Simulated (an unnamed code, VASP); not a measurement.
**NaB4: VASP beside the unnamed code**

The input INCAR:

```
SYSTEM = NaB4
ALGO = Normal ; EDIFF = 1E-7
EDIFFG = -0.08 ; ENCUT = 500
GGA = PE ; GGA_COMPAT = .False.
IBRION = 2 ; ISIF = 3
ISMEAR = 0 ; LASPH = .True.
LCHARG = .False. ; LREAL = .False.
LWAVE = .False. ; NELM = 120
NELMIN = 4 ; NSW = 36
PREC = Accurate ; SIGMA = 0.2
```

The input KPOINTS:

```
k-points
0
Gamma
  4 4 5
  0 0 0
```

File POSCAR:

```
NaB4
1.0
    4.0931994300      0.0000000000      0.0000000000
    0.0000000000      4.0931994300      0.0000000000
    0.0000000000      0.0000000000      3.4940759900
Na B
1 4
Direct
    0.0000000000      0.0000000000      0.5385191000
    0.2130287400      0.5000000000      0.7883424300
    0.7869712600      0.5000000000      0.7883424300
    0.5000000000      0.2130287400      0.7883424300
    0.5000000000      0.7869712600      0.7883424300
```

Input for the unnamed code:

```yaml
crystal:
  lattice:
    - [4.09319943, 0.0, 0.0]
    - [0.0, 4.09319943, 0.0]
    - [0.0, 0.0, 3.49407599]
  atoms:
    - { symbol: Na, position: [0.0, 0.0, 0.5385191] }
    - { symbol: B, position: [0.21302874, 0.5, 0.78834243] }
    - { symbol: B, position: [0.78697126, 0.5, 0.78834243] }
    - { symbol: B, position: [0.5, 0.21302874, 0.78834243] }
    - { symbol: B, position: [0.5, 0.78697126, 0.78834243] }
basis:
  ecutwfc: 420
kpoints:
  mp_grid: { grid: [4, 4, 5] }
hamiltonian:
  xc: pbe
scf:
  occupations: { method: gaussian, width: 0.2 }
  lower_state_search: "off"
output:
  forces: true
  stress: true
  eigenvalues: true
relax:
  adjacent_minimum: "off"
  f_tol: 0.08
  max_steps: 16
  cell: { stress_tol: 0.8 }
```

Alike in both runs: task relaxation of cell and atoms; functional PBE; k mesh 4 × 4 × 5; occupations gaussian, width 0.2 eV; no spin polarisation.

```csv
,VASP,unnamed code
version,VASP 6.6.1,unnamed code
potentials or method,"VASP PAW PBE potentials, release 64 (Na_pv, B)","scalar-relativistic, plane waves, PAW"
plane-wave cutoff (eV),500,420
valence electrons in the cell,19,21
```

The unnamed code gave:

```
gap on the k mesh at the Fermi level, each at its own relaxed structure (eV)  : none
relaxed volume (Å³/atom)                                                      : 12.51
relaxed length of the cell vector where the two differ most in proportion (Å) : 3.703
```

Q: Which values does VASP return?

A: gap on the k mesh at the Fermi level, each at its own relaxed structure (eV): none; relaxed volume (Å³/atom): 12.44; relaxed length of the cell vector where the two differ most in proportion (Å): 3.681.

A gap of «none» marks a metal or a gap that the smearing closes. VASP's potentials hold 19 valence electrons a cell and the unnamed code's 21, so a difference there can come from the potentials and not from the codes.

The k mesh is coarse, so the values compare programs but aren't converged.

Cost of the runs:

|  | VASP | unnamed code |
| --- | --- | --- |
| wall time | not given | 16 s |
| run on | 1 core | 1 thread |
| processor | Intel Xeon 8259CL | Arm Neoverse V1 |
| launch command | `mpirun -np 1 vasp_std > vasp.out` | `dft run input.yaml --threads 1 --pin off --max-ram 2560MiB --backend cpu --events-out ev --progress --plain --runs-dir out` |

Each run was timed once on a host shared with other jobs, which can slow it. The unnamed code's time covers its whole relaxation, of 7 steps. The unnamed code was a development build.
